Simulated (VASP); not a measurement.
# GaSb in VASP: a series of runs

Runs on GaSb. Level: PBEsol. Tasks: single point.

Program: VASP 6.6.1. These are calculated values, not measurements. Logs are shortened: lines on timing, memory, paths and dates and some standing lists are left out, and cuts for length are marked.

**1. The cell of the first run**

Symmetry: I-4m2, No. 119, tetragonal system. The conventional cell has a = 4.322 Å, b = 4.322 Å, c = 6.173 Å, α = 90.00°, β = 90.00°, γ = 90.00°. Within 3.5 Å of Ga (site symmetry -4m2) lie 4 Sb at 2.66 Å. Sb (site symmetry -4m2) has 4 Ga at 2.66 Å within 3.5 Å.

**2. Single point, PBEsol**

File INCAR:

```
SYSTEM = GaSb
PREC = Accurate
ENCUT = 520
EDIFF = 1E-6
ISMEAR = 0
SIGMA = 0.05
LREAL = .False.
LASPH = .True.
NELM = 100
ALGO = Normal
ISIF = 2
LWAVE = .False.
LCHARG = .False.
GGA = PS
NBANDS = 16
```

File KPOINTS:

```
regular mesh
0
Gamma
  10 10 10
  0 0 0
```

File POSCAR:

```
GaSb
1.0
    0.0000000000      3.0863233870      3.0557657297
    3.0557657297      0.0000000000      3.0557657297
    3.0557657297      3.0863233870      0.0000000000
Ga Sb
1 1
Direct
    0.0000000000      0.0000000000      0.0000000000
    0.7500000000      0.7500000000      0.7500000000
```

Potentials or basis: VASP PAW PBE potentials, release 64 (Ga_d, Sb).

On the command line:

```sh
> cat potpaw_PBE.64/Ga_d/POTCAR potpaw_PBE.64/Sb/POTCAR > POTCAR
> mpirun -np 1 vasp_std > vasp.out
```

OUTCAR:

```text
SYSTEM = GaSb
   PREC = Accurate
   ENCUT = 520
   EDIFF = 1E-6
   ISMEAR = 0
   LREAL = .False.
   LASPH = .True.
   NELM = 100
   ISIF = 2
   GGA = PS

 ion  position               nearest neighbor table
   1  0.000  0.000  0.000-   2 2.66   2 2.66   2 2.66   2 2.66
   2  0.750  0.750  0.750-   1 2.66   1 2.66   1 2.66   1 2.66

  LATTYP: Found a body centered tetragonal cell.
 ALAT       =     4.3215053384
 C/A-ratio  =     1.4283556980

  Lattice vectors:

 A1 = (   0.0000000000,  -3.0863233870,   3.0557657297)
 A2 = (   0.0000000000,  -3.0863233870,  -3.0557657297)
 A3 = (   3.0557657297,   3.0863233870,   0.0000000000)

Analysis of symmetry for initial positions (statically):
=====================================================================
 Subroutine PRICEL returns:
 Original cell was already a primitive cell.

 Routine SETGRP: Setting up the symmetry group for a
 body centered tetragonal supercell.

 Subroutine GETGRP returns: Found  8 space group operations
 (whereof  8 operations were pure point group operations)
 out of a pool of 16 trial point group operations.

The static configuration has the point symmetry D_2d.

Analysis of symmetry for dynamics (positions and initial velocities):
=====================================================================
 Subroutine PRICEL returns:
 Original cell was already a primitive cell.

 Routine SETGRP: Setting up the symmetry group for a
 body centered tetragonal supercell.

 Subroutine GETGRP returns: Found  8 space group operations
 (whereof  8 operations were pure point group operations)
 out of a pool of 16 trial point group operations.

The dynamic configuration has the point symmetry D_2d.

 Subroutine INISYM returns: Found  8 space group operations
 (whereof  8 operations are pure point group operations),
 and found     1 'primitive' translations

----------------------------------------------------------------------------------------

                                     Primitive cell

  volume of cell :      57.6383

  direct lattice vectors                    reciprocal lattice vectors
     0.000000000  3.086323387  3.055765730    -0.163625109  0.162005058  0.163625109
     3.055765730  0.000000000  3.055765730     0.163625109 -0.162005058  0.163625109
     3.055765730  3.086323387  0.000000000     0.163625109  0.162005058 -0.163625109

  length of vectors
     4.343166615  4.321505338  4.343166615     0.282474762  0.282474762  0.282474762

  position of ions in fractional coordinates (direct lattice)
     0.000000000  0.000000000  0.000000000
     0.750000000  0.750000000  0.750000000

  ion indices of the primitive-cell ions
   primitive index   ion index
                 1           1
                 2           2

----------------------------------------------------------------------------------------

 KPOINTS: regular mesh

Automatic generation of k-mesh.
 Grid dimensions read from file:
 generate k-points for:   10   10   10

 Generating k-lattice:

  Cartesian coordinates                     Fractional coordinates (reciprocal lattice)
    -0.016362511  0.016200506  0.016362511     0.100000000  0.000000000  0.000000000
     0.016362511 -0.016200506  0.016362511     0.000000000  0.100000000  0.000000000
     0.016362511  0.016200506 -0.016362511     0.000000000  0.000000000  0.100000000

  Length of vectors
     0.028247476  0.028247476  0.028247476

  Shift w.r.t. Gamma in fractional coordinates (k-lattice)
     0.000000000  0.000000000  0.000000000

 Subroutine IBZKPT returns following result:
 ===========================================

 Found    102 irreducible k-points:

 Following reciprocal coordinates:
            Coordinates               Weight
  0.000000  0.000000  0.000000      1.000000
  0.100000  0.000000 -0.000000      8.000000
  0.200000  0.000000 -0.000000      8.000000
  0.300000  0.000000  0.000000      8.000000
  0.400000  0.000000 -0.000000      8.000000
  0.500000  0.000000  0.000000      4.000000
[... 16 lines left out ...]
  0.300000  0.300000  0.000000      4.000000
  0.400000  0.300000 -0.000000     16.000000
 [... further k-points ...]
   k-points           NKPTS =    102   k-points in BZ     NKDIM =    102   number of bands    NBANDS=     16
   number of dos      NEDOS =    301   number of ions     NIONS =      2
   total plane-waves  NPLWV =  32768
   dimension x,y,z NGX =    32 NGY =   32 NGZ =   32
   dimension x,y,z NGXF=    64 NGYF=   64 NGZF=   64
   ions per type =               1   1
   NGX,Y,Z   is equivalent  to a cutoff of  12.25, 12.31, 12.25 a.u.
   NGXF,Y,Z  is equivalent  to a cutoff of  24.50, 24.62, 24.50 a.u.
 SYSTEM =  GaSb
   PREC   = accura    normal or accurate (medium, high low for compatibility)
   ISTART =      0    job   : 0-new  1-cont  2-samecut
   ICHARG =      2    charge: 1-file 2-atom 10-const
   ISPIN  =      1    spin polarized calculation?
   LNONCOLLINEAR =      F non collinear calculations
   LSORBIT =      F    spin-orbit coupling
   LASPH  =      T    aspherical Exc in radial PAW
   ENCUT  =  520.0 eV  38.22 Ry    6.18 a.u.   8.08  8.04  8.08*2*pi/ulx,y,z
   NELM   =    100;   NELMIN=  2; NELMDL= -5     # of ELM steps
   EDIFF  = 0.1E-05   stopping-criterion for ELM
   LREAL  =      F    real-space projection
   EDIFFG = 0.1E-04   stopping-criterion for IOM
   NSW    =      0    number of steps for IOM
   IBRION =     -1    ionic relax: 0-MD 1-quasi-New 2-CG
   NFREE  =      0    steps in history (QN), initial steepest desc. (CG)
   ISIF   =      2    stress and relaxation
   ISYM   =      2    0-nonsym 1-usesym 2-fastsym
   POTIM  = 0.5000    time-step for ionic-motion
   TEBEG  =    0.0;   TEEND  =   0.0 temperature during run
   PSTRESS=    0.0 pullay stress
   NELECT =      18.0000    total number of electrons
   NUPDOWN=      -1.0000    fix difference up-down
   EMIN   =  10.00;   EMAX   =-10.00  energy-range for DOS
   EFERMI =   0.00;   METHOD = LEGACY
   ISMEAR =     0;   SIGMA  =   0.05  broadening in eV -4-tet -1-fermi 0-gaus
   EFERMI_NEDOS =   21; number of points for ismear=-14 and -15
   IALGO  =     38    algorithm
   IMIX   =      4    mixing-type and parameters
     AMIX     =   0.40;   BMIX     =  1.00
     AMIX_MAG =   1.60;   BMIX_MAG =  1.00
  volume/ion in A,a.u.               =      28.82       194.48
  Fermi-wavevector in a.u.,A,eV,Ry     =   1.110696  2.098911 16.784763  1.233645
  Thomas-Fermi vector in A             =   2.247250
   LORBIT       =      0    0 simple, 1 ext, 2 COOP (PROOUT), +10 PAW based schemes
   GGA     = PS    functional components
   LHFCALC =     F    Hartree Fock is set to
   AEXX    =    0.0000 exact exchange contribution
   IVDW    =     0    specifies the selected vdW correction
   LEPSILON=     F    determine dielectric tensor
   LRPA    =     F    only Hartree local field effects (RPA)
 non-spin polarized calculation
 Gauss-broadening in eV      SIGMA  =   0.05
  energy-cutoff  :      520.00
  volume of cell :       57.64
 maximum number of plane-waves:      1584
   NGX = 17   NGY = 17   NGZ = 17

 number of electron      17.9999989 magnetization

 Free energy of the ion-electron system (eV)
  ---------------------------------------------------
  ext. energy  EPLUGINS =         0.00000000
  ---------------------------------------------------
  free energy    TOTEN  =        -8.15237488 eV

  energy without entropy =       -8.15230984  energy(sigma->0) =       -8.15234236

 E-fermi :   4.6834     XC(G=0):  -9.2375

 val. band max:        4.6809004814   @ k =   0.0000   0.0000   0.0000
 cond. band min:       4.9935442097   @ k =   0.5000   0.0000   0.0000
 fundamental gap:      0.3126437283
 Fermi energy:         4.6833653344

 k-point     1 :       0.0000    0.0000    0.0000
  band No.  band energies     occupation
      1     -10.3224      2.00000
      2     -10.3211      2.00000
      3     -10.3211      2.00000
      4     -10.2728      2.00000
      5     -10.2717      2.00000
      6      -6.7949      2.00000
[... 8 lines left out ...]
     15      13.1629      0.00000
     16      13.3316      0.00000

 k-point     2 :       0.1000    0.0000   -0.0000
  band No.  band energies     occupation
      1     -10.3244      2.00000
      2     -10.3207      2.00000
      3     -10.3200      2.00000
      4     -10.2730      2.00000
      5     -10.2718      2.00000
      6      -6.6927      2.00000
[... 8 lines left out ...]
     15      12.5165      0.00000
     16      12.6451      0.00000

 k-point     3 :       0.2000    0.0000   -0.0000
  band No.  band energies     occupation
      1     -10.3313      2.00000
      2     -10.3178      2.00000
      3     -10.3170      2.00000
      4     -10.2732      2.00000
      5     -10.2720      2.00000
      6      -6.3953      2.00000
[... 8 lines left out ...]
     15      12.1187      0.00000
     16      12.1873      0.00000

 k-point     4 :       0.3000    0.0000    0.0000
  band No.  band energies     occupation
      1     -10.3398      2.00000
      2     -10.3145      2.00000
      3     -10.3137      2.00000
      4     -10.2733      2.00000
      5     -10.2719      2.00000
      6      -5.9398      2.00000
[... 8 lines left out ...]
     15      12.4524      0.00000
     16      12.4565      0.00000
[... 324 lines left out ...]
 k-point    22 :      -0.2000    0.2000    0.0000
  band No.  band energies     occupation
      1     -10.3431      2.00000
      2     -10.3130      2.00000
      3     -10.3109      2.00000
      4     -10.2741      2.00000
      5     -10.2723      2.00000
      6      -5.7801      2.00000
[... 8 lines left out ...]
     15      13.3850      0.00000
     16      13.8809      0.00000

 k-point    23 :       0.3000    0.3000    0.0000
  band No.  band energies     occupation
      1     -10.3520      2.00000
      2     -10.3063      2.00000
      3     -10.3057      2.00000
      4     -10.2799      2.00000
      5     -10.2692      2.00000
      6      -5.6152      2.00000
[... 8 lines left out ...]
     15      14.3689      0.00000
     16      14.5770      0.00000

 k-point    24 :       0.4000    0.3000   -0.0000
  band No.  band energies     occupation
      1     -10.3572      2.00000
      2     -10.3035      2.00000
      3     -10.3029      2.00000
      4     -10.2811      2.00000
      5     -10.2689      2.00000
      6      -5.1903      2.00000
[... 8 lines left out ...]
     15      14.9549      0.00000
     16      15.0316      0.00000

 [... further k-points ...]
[... 5 lines left out ...]
  --------------------------------------------------------------------------------------
  -------------------------------------------------------------------------------------
  Total       -0.0936116     -0.2500451     -0.0936116      0.0000000      0.0000000      0.0000000
  in kB       -2.6021296     -6.9505227     -2.6021296      0.0000000      0.0000000      0.0000000
  external PRESSURE =      -4.0515939 kB  Pullay stress =       0.0000000 kB

 VOLUME and BASIS-vectors are now :
 -----------------------------------------------------------------------------
  energy-cutoff  :      520.00
  volume of cell :       57.64
      direct lattice vectors                 reciprocal lattice vectors
     0.000000000  3.086323387  3.055765730    -0.163625109  0.162005058  0.163625109
     3.055765730  0.000000000  3.055765730     0.163625109 -0.162005058  0.163625109
     3.055765730  3.086323387  0.000000000     0.163625109  0.162005058 -0.163625109

 POSITION                                       TOTAL-FORCE (eV/Angst)
 -----------------------------------------------------------------------------------
      0.00000      0.00000      0.00000         0.000000      0.000000      0.000000
      4.58365      4.62949      4.58365        -0.000000     -0.000000     -0.000000
 -----------------------------------------------------------------------------------
    total drift:                               -0.000000     -0.000001     -0.000000

  FREE ENERGIE OF THE ION-ELECTRON SYSTEM (eV)
  ---------------------------------------------------
  free  energy   TOTEN  =        -8.1523748753 eV

  energy  without entropy=       -8.1523098394  energy(sigma->0) =       -8.15234236
```

It took 27 s on 1 thread of Intel Xeon 6975P-C (Granite Rapids), shared host; peak memory 0.24 GiB.

Results:

```yaml
Free_energy: -8.1524 eV
Pressure: -0.4 GPa
Band_gap_on_the_k_mesh: zero (filled and empty bands touch)
```

Caveat: the PAW data sets were made with another functional, which shifts forces and pressure a little; spin-orbit coupling is left out, which moves the levels of the heavy elements.

**3. Single point, PBEsol (atom 1 (Ga) moved 0.08 Å along y)**

File INCAR:

```
SYSTEM = GaSb
  PREC = Accurate
  ENCUT = 520
  EDIFF = 1E-7
  ISMEAR = 0
  SIGMA = 0.05
  LREAL = .FALSE.
  LASPH = .TRUE.
  NELM = 100
  ALGO = Normal
  ISIF = 2
  LWAVE = .FALSE.
  LCHARG = .TRUE.
  GGA = PS
  LELF = .TRUE.
  LVHAR = .TRUE.
  NBANDS = 16
```

File KPOINTS:

```
regular mesh
0
G
  10 10 10
  0 0 0
```

File POSCAR:

```
GaSb
1.0
    0.0000000000      3.0557657297      3.0557657297
    3.0557657297      0.0000000000      3.0557657297
    3.0557657297      3.0557657297      0.0000000000
Ga Sb
1 1
Direct
    0.0130900087     -0.0130900087      0.0130900087
    0.7500000000      0.7500000000      0.7500000000
```

Potentials or basis: VASP PAW PBE potentials, release 64 (Ga_d, Sb).

On the command line:

```sh
> cat potpaw_PBE.64/Ga_d/POTCAR potpaw_PBE.64/Sb/POTCAR > POTCAR
> mpirun -np 1 vasp_std > vasp.out
```

Run time: 56 s. Hardware: 1 thread of Intel Xeon 6975P-C (Granite Rapids), shared host; peak memory 0.29 GiB.

The run converged. Its results:

```yaml
Free_energy: -8.1281 eV
Pressure: 0.2 GPa
Largest_force: 0.635 eV/Å
Band_gap_on_the_k_mesh: 0.19 eV, direct
```

Forces on the atoms (eV/Å):
```
Ga   0.000 -0.635  0.000
Sb   0.000  0.635  0.000
```

Stress tensor (GPa, compression positive):
```
 0.28  0.00 -1.62
 0.00  0.13  0.00
-1.62  0.00  0.28
```

Levels at points of the mesh, in eV from the valence-band top:
| k point | band 5 | band 6 | band 7 | band 8 | band 9 | band 10 | band 11 | band 12 | band 13 | band 14 |
| --- | --- | --- | --- | --- | --- | --- | --- | --- | --- | --- |
| (0.00, 0.00, 0.00) | -15.00 | -11.57 | -0.29 | -0.06 | 0.00 | 0.19 | 2.55 | 2.70 | 2.91 | 5.58 |
| (0.50, 0.00, 0.00) | -15.00 | -9.88 | -6.62 | -1.33 | -1.04 | 0.41 | 3.51 | 3.93 | 6.32 | 9.10 |
| (0.00, 0.50, 0.00) | -15.00 | -9.99 | -6.29 | -1.38 | -1.06 | 0.21 | 3.41 | 3.84 | 6.22 | 9.30 |
| (0.50, 0.50, 0.00) | -15.00 | -9.10 | -6.90 | -2.63 | -2.63 | 0.79 | 1.10 | 8.65 | 8.65 | 9.94 |
| (0.50, 0.00, 0.50) | -15.00 | -9.12 | -6.86 | -2.73 | -2.56 | 0.71 | 1.19 | 8.51 | 8.79 | 9.89 |

Caveat: the cell differs from its parent crystal (atom 1 (Ga) moved 0.08 Å along y); the PAW data sets were made with another functional, which shifts forces and pressure a little; spin-orbit coupling is left out, which moves the levels of the heavy elements. A k mesh can miss the band edges.
